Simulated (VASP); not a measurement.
# Ca (Pm-3m) in VASP: a series of runs

Runs on Ca. Level: PBEsol. Tasks: single point.

Program: VASP 6.6.1. These are calculated values, not measurements. Logs are shortened: lines on timing, memory, paths and dates and some standing lists are left out, and cuts for length are marked.

## 1. The cell of the first run

It takes space group Pm-3m (No. 221, cubic). Conventional cell: a = 3.448 Å, b = 3.448 Å, c = 3.448 Å, α = 90.00°, β = 90.00°, γ = 90.00°. Within 4.5 Å of Ca (site symmetry m-3m) lie 6 Ca at 3.45 Å.

This isn't the form of Ca at room conditions, which is fcc.

## 2. Single point, PBEsol (Ba replaced by Ca, lengths x 0.891, strained)

File INCAR:

```
PREC = Accurate ; ENCUT = 500
EDIFF = 1E-6 ; ISMEAR = 0
SIGMA = 0.1 ; LREAL = F
LASPH = T ; NELM = 120
ALGO = Normal ; ISIF = 2
LWAVE = F ; LCHARG = F
GGA = PS ; NBANDS = 11
GGA_COMPAT = F
```

File KPOINTS:

```
Automatic mesh
0
Gamma
  6 6 6
```

File POSCAR:

```
Ca
1.0
    3.4479967645      0.0000000000      0.0000000000
    0.0000000000      3.4479967645      0.0000000000
    0.0000000000      0.0000000000      3.4479967645
Ca
1
Direct
    0.0000000000      0.0000000000      0.0000000000
```

Potentials or basis: VASP PAW PBE potentials, release 64 (Ca_sv).

Command:

```console
> cat potpaw_PBE.64/Ca_sv/POTCAR > POTCAR
> mpirun -np 1 vasp_std > vasp.out
```

OUTCAR:

```text
PREC = Accurate
   ENCUT = 500
   EDIFF = 1E-6
   ISMEAR = 0
   LREAL = F
   LASPH = T
   NELM = 120
   ISIF = 2
   GGA = PS

 ion  position               nearest neighbor table
   1  0.000  0.000  0.000-

  LATTYP: Found a simple cubic cell.
 ALAT       =     3.4479967645

  Lattice vectors:

 A1 = (   3.4479967645,   0.0000000000,   0.0000000000)
 A2 = (   0.0000000000,   3.4479967645,   0.0000000000)
 A3 = (   0.0000000000,   0.0000000000,   3.4479967645)

Analysis of symmetry for initial positions (statically):
=====================================================================
 Subroutine PRICEL returns:
 Original cell was already a primitive cell.

 Routine SETGRP: Setting up the symmetry group for a
 simple cubic supercell.

 Subroutine GETGRP returns: Found 48 space group operations
 (whereof 48 operations were pure point group operations)
 out of a pool of 48 trial point group operations.

The static configuration has the point symmetry O_h .

Analysis of symmetry for dynamics (positions and initial velocities):
=====================================================================
 Subroutine PRICEL returns:
 Original cell was already a primitive cell.

 Routine SETGRP: Setting up the symmetry group for a
 simple cubic supercell.

 Subroutine GETGRP returns: Found 48 space group operations
 (whereof 48 operations were pure point group operations)
 out of a pool of 48 trial point group operations.

The dynamic configuration has the point symmetry O_h .

 Subroutine INISYM returns: Found 48 space group operations
 (whereof 48 operations are pure point group operations),
 and found     1 'primitive' translations

----------------------------------------------------------------------------------------

                                     Primitive cell

  volume of cell :      40.9921

  direct lattice vectors                    reciprocal lattice vectors
     3.447996765  0.000000000  0.000000000     0.290023474  0.000000000  0.000000000
     0.000000000  3.447996765  0.000000000     0.000000000  0.290023474  0.000000000
     0.000000000  0.000000000  3.447996765     0.000000000  0.000000000  0.290023474

  length of vectors
     3.447996765  3.447996765  3.447996765     0.290023474  0.290023474  0.290023474

  position of ions in fractional coordinates (direct lattice)
     0.000000000  0.000000000  0.000000000

  ion indices of the primitive-cell ions
   primitive index   ion index
                 1           1

----------------------------------------------------------------------------------------

 KPOINTS: Automatic mesh

Automatic generation of k-mesh.
 Grid dimensions read from file:
 generate k-points for:    6    6    6

 Generating k-lattice:

  Cartesian coordinates                     Fractional coordinates (reciprocal lattice)
     0.048337246  0.000000000  0.000000000     0.166666667  0.000000000  0.000000000
     0.000000000  0.048337246  0.000000000     0.000000000  0.166666667  0.000000000
     0.000000000  0.000000000  0.048337246     0.000000000  0.000000000  0.166666667

  Length of vectors
     0.048337246  0.048337246  0.048337246

  Shift w.r.t. Gamma in fractional coordinates (k-lattice)
     0.000000000  0.000000000  0.000000000

 Subroutine IBZKPT returns following result:
 ===========================================

 Found     20 irreducible k-points:

 Following reciprocal coordinates:
            Coordinates               Weight
  0.000000  0.000000  0.000000      1.000000
  0.166667  0.000000  0.000000      6.000000
  0.333333  0.000000  0.000000      6.000000
  0.500000  0.000000  0.000000      3.000000
  0.166667  0.166667  0.000000     12.000000
  0.333333  0.166667  0.000000     24.000000
[... 12 lines left out ...]
  0.500000  0.500000  0.333333      6.000000
  0.500000  0.500000  0.500000      1.000000
   k-points           NKPTS =     20   k-points in BZ     NKDIM =     20   number of bands    NBANDS=     11
   number of dos      NEDOS =    301   number of ions     NIONS =      1
   total plane-waves  NPLWV =  21952
   dimension x,y,z NGX =    28 NGY =   28 NGZ =   28
   dimension x,y,z NGXF=    56 NGYF=   56 NGZF=   56
   ions per type =               1
   NGX,Y,Z   is equivalent  to a cutoff of  13.50, 13.50, 13.50 a.u.
   NGXF,Y,Z  is equivalent  to a cutoff of  27.00, 27.00, 27.00 a.u.
 SYSTEM =  unknown system
   PREC   = accura    normal or accurate (medium, high low for compatibility)
   ISTART =      0    job   : 0-new  1-cont  2-samecut
   ICHARG =      2    charge: 1-file 2-atom 10-const
   ISPIN  =      1    spin polarized calculation?
   LNONCOLLINEAR =      F non collinear calculations
   LSORBIT =      F    spin-orbit coupling
   LASPH  =      T    aspherical Exc in radial PAW
   ENCUT  =  500.0 eV  36.75 Ry    6.06 a.u.   6.29  6.29  6.29*2*pi/ulx,y,z
   NELM   =    120;   NELMIN=  2; NELMDL= -5     # of ELM steps
   EDIFF  = 0.1E-05   stopping-criterion for ELM
   LREAL  =      F    real-space projection
   EDIFFG = 0.1E-04   stopping-criterion for IOM
   NSW    =      0    number of steps for IOM
   IBRION =     -1    ionic relax: 0-MD 1-quasi-New 2-CG
   NFREE  =      0    steps in history (QN), initial steepest desc. (CG)
   ISIF   =      2    stress and relaxation
   ISYM   =      2    0-nonsym 1-usesym 2-fastsym
   POTIM  = 0.5000    time-step for ionic-motion
   TEBEG  =    0.0;   TEEND  =   0.0 temperature during run
   PSTRESS=    0.0 pullay stress
   NELECT =      10.0000    total number of electrons
   NUPDOWN=      -1.0000    fix difference up-down
   EMIN   =  10.00;   EMAX   =-10.00  energy-range for DOS
   EFERMI =   0.00;   METHOD = LEGACY
   ISMEAR =     0;   SIGMA  =   0.10  broadening in eV -4-tet -1-fermi 0-gaus
   EFERMI_NEDOS =   21; number of points for ismear=-14 and -15
   IALGO  =     38    algorithm
   IMIX   =      4    mixing-type and parameters
     AMIX     =   0.40;   BMIX     =  1.00
     AMIX_MAG =   1.60;   BMIX_MAG =  1.00
  volume/ion in A,a.u.               =      40.99       276.63
  Fermi-wavevector in a.u.,A,eV,Ry     =   1.022919  1.933037 14.236641  1.046364
  Thomas-Fermi vector in A             =   2.156625
   LORBIT       =      0    0 simple, 1 ext, 2 COOP (PROOUT), +10 PAW based schemes
   GGA     = PS    functional components
   LHFCALC =     F    Hartree Fock is set to
   AEXX    =    0.0000 exact exchange contribution
   IVDW    =     0    specifies the selected vdW correction
   LEPSILON=     F    determine dielectric tensor
   LRPA    =     F    only Hartree local field effects (RPA)
 non-spin polarized calculation
 Gauss-broadening in eV      SIGMA  =   0.10
  energy-cutoff  :      500.00
  volume of cell :       40.99
 maximum number of plane-waves:      1064
 NGX is ok and might be reduce to    28

 number of electron      10.0000002 magnetization

 Free energy of the ion-electron system (eV)
  ---------------------------------------------------
  ext. energy  EPLUGINS =         0.00000000
  ---------------------------------------------------
  free energy    TOTEN  =        -1.74680666 eV

  energy without entropy =       -1.73931753  energy(sigma->0) =       -1.74306209

 E-fermi :   1.7058     XC(G=0):  -7.8858

 val. band max:        1.6729113884   @ k =   0.5000   0.5000   0.1667
 cond. band min:       2.0389566551   @ k =   0.5000   0.3333   0.3333
 fundamental gap:      0.3660452667
 Fermi energy:         1.7057793245

 k-point     1 :       0.0000    0.0000    0.0000
  band No.  band energies     occupation
      1     -40.0518      2.00000
      2     -20.9991      2.00000
      3     -20.9991      2.00000
      4     -20.9991      2.00000
      5      -2.0273      2.00000
      6       2.6928      0.00000
      7       2.6928      0.00000
      8       6.1641      0.00000
      9       6.1641      0.00000
     10       6.1641      0.00000
     11      10.8365      0.00000

 k-point     2 :       0.1667    0.0000    0.0000
  band No.  band energies     occupation
      1     -40.0460      2.00000
      2     -21.0642      2.00000
      3     -20.9936      2.00000
      4     -20.9936      2.00000
      5      -1.6234      2.00000
      6       2.7980      0.00000
      7       2.8128      0.00000
      8       5.7540      0.00000
      9       5.7540      0.00000
     10       6.1935      0.00000
     11       9.0207      0.00000

 k-point     3 :       0.3333    0.0000    0.0000
  band No.  band energies     occupation
      1     -40.0343      2.00000
      2     -21.1919      2.00000
      3     -20.9826      2.00000
      4     -20.9826      2.00000
      5      -0.5230      2.00000
      6       2.4921      0.00000
      7       3.0745      0.00000
      8       5.1184      0.00000
      9       5.1184      0.00000
     10       6.2532      0.00000
     11       7.5440      0.00000

 k-point     4 :       0.5000    0.0000    0.0000
  band No.  band energies     occupation
      1     -40.0285      2.00000
      2     -21.2545      2.00000
      3     -20.9771      2.00000
      4     -20.9771      2.00000
      5       0.7099      2.00000
      6       1.4358      1.99987
      7       3.2185      0.00000
      8       4.8549      0.00000
      9       4.8549      0.00000
     10       6.2836      0.00000
     11       7.4112      0.00000
[... 183 lines left out ...]
 k-point    18 :       0.5000    0.3333    0.3333
  band No.  band energies     occupation
      1     -39.9948      2.00000
      2     -21.2055      2.00000
      3     -21.1416      2.00000
      4     -21.1373      2.00000
      5       2.0390      0.00000
      6       2.9019      0.00000
      7       3.0115      0.00000
      8       5.0631      0.00000
      9       5.1789      0.00000
     10       6.7555      0.00000
     11       7.5650      0.00000

 k-point    19 :       0.5000    0.5000    0.3333
  band No.  band energies     occupation
      1     -39.9892      2.00000
      2     -21.1975      2.00000
      3     -21.1975      2.00000
      4     -21.1323      2.00000
      5       2.2077      0.00000
      6       2.8374      0.00000
      7       2.8374      0.00000
      8       5.1338      0.00000
      9       6.9505      0.00000
     10       7.1648      0.00000
     11       7.1648      0.00000

 k-point    20 :       0.5000    0.5000    0.5000
  band No.  band energies     occupation
      1     -39.9837      2.00000
      2     -21.1898      2.00000
      3     -21.1898      2.00000
      4     -21.1898      2.00000
      5       2.5537      0.00000
      6       2.5537      0.00000
      7       2.5537      0.00000
      8       6.9681      0.00000
      9       6.9681      0.00000
     10       7.6944      0.00000
     11       7.6945      0.00000

------------------------ aborting loop because EDIFF is reached ----------------------------------------

  FORCE on cell =-STRESS in cart. coord.  units (eV):
  Direction    XX          YY          ZZ          XY          YZ          ZX
  --------------------------------------------------------------------------------------
  -------------------------------------------------------------------------------------
  Total        0.1013229      0.1013229      0.1013229      0.0000000      0.0000000     -0.0000000
  in kB        3.9602050      3.9602050      3.9602050      0.0000000      0.0000000     -0.0000000
  external PRESSURE =       3.9602050 kB  Pullay stress =       0.0000000 kB

 VOLUME and BASIS-vectors are now :
 -----------------------------------------------------------------------------
  energy-cutoff  :      500.00
  volume of cell :       40.99
      direct lattice vectors                 reciprocal lattice vectors
     3.447996765  0.000000000  0.000000000     0.290023474  0.000000000  0.000000000
     0.000000000  3.447996765  0.000000000     0.000000000  0.290023474  0.000000000
     0.000000000  0.000000000  3.447996765     0.000000000  0.000000000  0.290023474

 POSITION                                       TOTAL-FORCE (eV/Angst)
 -----------------------------------------------------------------------------------
      0.00000      0.00000      0.00000         0.000000      0.000000      0.000000
 -----------------------------------------------------------------------------------
    total drift:                               -0.000000     -0.000000     -0.000000

  FREE ENERGIE OF THE ION-ELECTRON SYSTEM (eV)
  ---------------------------------------------------
  free  energy   TOTEN  =        -1.7468066608 eV

  energy  without entropy=       -1.7393175257  energy(sigma->0) =       -1.74306209
```

It took 9.9 s on 1 thread of Intel Xeon 8481C, shared host; peak memory 0.15 GiB.

Results:

```
Free energy            : -1.7468 eV
Pressure               : 0.4 GPa
Band gap on the k mesh : zero (bands 5 and 6 overlap by 1.12 eV)
```

Caveat: the cell differs from its parent crystal (Ba replaced by Ca, lengths x 0.891, strained); the PAW data sets were made with another functional, which shifts forces and pressure a little.

[end of part 1 of 2]

The gap in the log of VASP goes by the Fermi energy; the results here count the filled bands.